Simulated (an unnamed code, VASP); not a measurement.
**N: VASP beside the unnamed code**

```xyz
8
Lattice="5.4724 0.0000 0.0000 0.0000 5.4724 0.0000 0.0000 0.0000 5.4724" Properties=species:S:1:pos:R:3 pbc="T T T"
N     0.3161    0.3161    0.3161
N     2.4201    5.1563    3.0523
N     3.0523    2.4201    5.1563
N     5.1563    3.0523    2.4201
N     5.1574    5.1574    5.1574
N     3.0512    0.3150    2.4212
N     2.4212    3.0512    0.3150
N     0.3150    2.4212    3.0512
```

Alike in both runs: task single point; functional r2SCAN; k mesh 6 × 6 × 6; no spin polarisation.

```csv
,VASP,unnamed code
version,VASP 6.6.1,unnamed code
potentials or method,"VASP PAW PBE potentials, release 64 (N)","plane waves, PAW"
plane-wave cutoff (eV),520,500
occupations,"gaussian, width 0.01 eV",fixed
valence electrons in the cell,40,40
```

```tsv
	VASP	unnamed code	unnamed code less VASP
gap on the k mesh at the Fermi level (eV)	7.96	8.00	+0.035
pressure (GPa)	3.2	0.3	-2.88
rms of the force components (eV/Å)	1.293	0.040	-1.2529
```

VASP's potentials were made for PBE, not for r2SCAN. Atom by atom the forces differ by 1.333 eV/Å (rms over components). One of these differences is far larger than is usual between the two programs; its cause wasn't traced.

Noted on VASP's run: the standard files for N, O and F lose accuracy on very short bonds.

Cost of the runs:

- unnamed code: 7.4 s of wall time on 4 threads of an Arm Neoverse V1, started by `dft run input.yaml --threads 4 --pin off --max-ram 5529MiB --backend cpu --events-out ev --progress --plain --runs-dir out`.

Each time is that of a single run on a host shared with other jobs, which can slow it. A time includes anything else that the run computed. The unnamed code was a development build.
